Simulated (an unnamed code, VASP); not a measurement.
## ZnAu: VASP beside the unnamed code

```xyz
2
Lattice="3.1470 0.0000 0.0000 0.0000 3.1470 0.0000 0.0000 0.0000 3.1470" Properties=species:S:1:pos:R:3 pbc="T T T"
Zn    1.5735    1.5735    1.5735
Au    0.0577    0.0577    0.0577
```

Change from the starting cell: all Au atoms moved -0.100 Å, as atom 2 towards its neighbour atom 1 (Zn) at 2.725 Å.

Alike in both runs: task single point; functional PBE; k mesh 16 × 16 × 16; occupations gaussian, width 0.15 eV; no spin polarisation.

|  | VASP | unnamed code |
| --- | --- | --- |
| version | VASP 6.6.1 | unnamed code |
| potentials or method | VASP PAW PBE potentials, release 64 (Zn, Au) | scalar-relativistic, plane waves, PAW |
| plane-wave cutoff (eV) | 520 | 420 |
| valence electrons in the cell | 23 | 31 |

VASP gave:

```
gap on the k mesh at the Fermi level (eV)                     : none
pressure (GPa)                                                : 5.5
traceless stress, the component that is largest in VASP (GPa) : 0.34
rms of the force components (eV/Å)                            : 0.229
```

Task: What did the unnamed code give for the same quantities?

Result: gap on the k mesh at the Fermi level (eV): none; pressure (GPa): 5.3; traceless stress, the component that is largest in VASP (GPa): 0.34; rms of the force components (eV/Å): 0.225.

Atom by atom the forces differ by 0.004 eV/Å (rms over components). A gap of «none» marks a metal or a gap that the smearing closes. The functional is the same, so the differences come from potentials, cutoffs and numerics. VASP's potentials hold 23 valence electrons a cell and the unnamed code's 31, so a difference there can come from the potentials and not from the codes.

Spin-orbit coupling is off throughout.
